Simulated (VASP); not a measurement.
Set up this calculation in VASP 6.6.1, as the native input.

| Property | Result |
| --- | --- |
| Task | G0W0 quasiparticle levels |
| Functional | PBE |
| Potentials or basis | VASP PAW PBE potentials, release 64 (Be_GW, Se_GW) |
| Cutoff | 500 eV |
| k mesh | 6 × 6 × 6 |
| Occupations | gaussian, width 0.01 eV |
| Spin | no spin polarisation |
| Dipole correction | no |
| GW scheme | G0W0 |
| GW iterations | 1 |
| Cutoff of the response function | 150 |
| Frequency points | 96 |
| Empty bands | 144 |
| Further INCAR settings | ALGO = EVGW0; EDIFF = 1e-08; NBANDS = 148 |

The system is BeSe.

```xyz
2
Lattice="-0.0118 2.5821 2.5821 2.5821 -0.0118 2.5821 2.5821 2.5821 -0.0118" Properties=species:S:1:pos:R:3 pbc="T T T"
Be   -0.0012   -0.0012   -0.0012
Se    1.2893    1.2893    1.2893
```

The input as run:

POSCAR

```
BeSe
1.0
   -0.0117999464      2.5821406042      2.5821406042
    2.5821406042     -0.0117999464      2.5821406042
    2.5821406042      2.5821406042     -0.0117999464
Be Se
1 1
Direct
   -0.0002235970     -0.0002235970     -0.0002235970
    0.2502235970      0.2502235970      0.2502235970
```

INCAR.step1

```
SYSTEM = BeSe
ALGO = Normal ; EDIFF = 1E-8
ENCUT = 500 ; GGA = PE
ISMEAR = 0 ; LASPH = .TRUE.
LCHARG = .FALSE. ; LREAL = .FALSE.
LWAVE = .TRUE. ; NELM = 100
PREC = Accurate ; SIGMA = 0.01
```

INCAR.step2

```
SYSTEM = BeSe
ALGO = Exact ; EDIFF = 1E-8
ENCUT = 500 ; GGA = PE
ISMEAR = 0 ; ISTART = 1
LASPH = .TRUE. ; LCHARG = .FALSE.
LOPTICS = .TRUE. ; LREAL = .FALSE.
LWAVE = .TRUE. ; NBANDS = 148
NELM = 1 ; PREC = Accurate
SIGMA = 0.01
```

INCAR.step3

```
SYSTEM = BeSe
ALGO = EVGW0 ; EDIFF = 1E-8
ENCUT = 500 ; ENCUTGW = 150.0
GGA = PE ; ISMEAR = 0
ISTART = 1 ; LASPH = .TRUE.
LCHARG = .FALSE. ; LREAL = .FALSE.
LWAVE = .FALSE. ; NBANDS = 148
NBANDSGW = 12 ; NELMGW = 1
NOMEGA = 96 ; OMEGAMAX = 20
PREC = Accurate ; PRECFOCK = Fast
SIGMA = 0.01
```

KPOINTS

```
k-points
0
G
  6 6 6
  0 0 0
```

Potentials or basis: VASP PAW PBE potentials, release 64 (Be_GW, Se_GW).

Launch:

```sh
$ cat potpaw_PBE.64/Be_GW/POTCAR potpaw_PBE.64/Se_GW/POTCAR > POTCAR
$ cp INCAR.step1 INCAR
$ mpirun -np 1 vasp_std > vasp.out
$ cp INCAR.step2 INCAR
$ mpirun -np 1 vasp_std > vasp.out
$ cp INCAR.step3 INCAR
$ mpirun -np 1 vasp_std > vasp.out
```

It gave:

The quasiparticle gap is 3.76 eV. The least direct quasiparticle gap is 5.59 eV. The band gap of the starting levels on the mesh is 2.63 eV and the least direct gap of the starting levels on the mesh is 4.17 eV.

Caveat: bands, screening cutoff and mesh are small and nothing is extrapolated, so the quasiparticle values aren't converged.

It took 22 min on 1 thread of Intel(R) Xeon(R) Platinum 8259CL CPU @ 2.50GHz (Skylake/Cascade Lake) (shared host), peak memory 0.88 GiB.
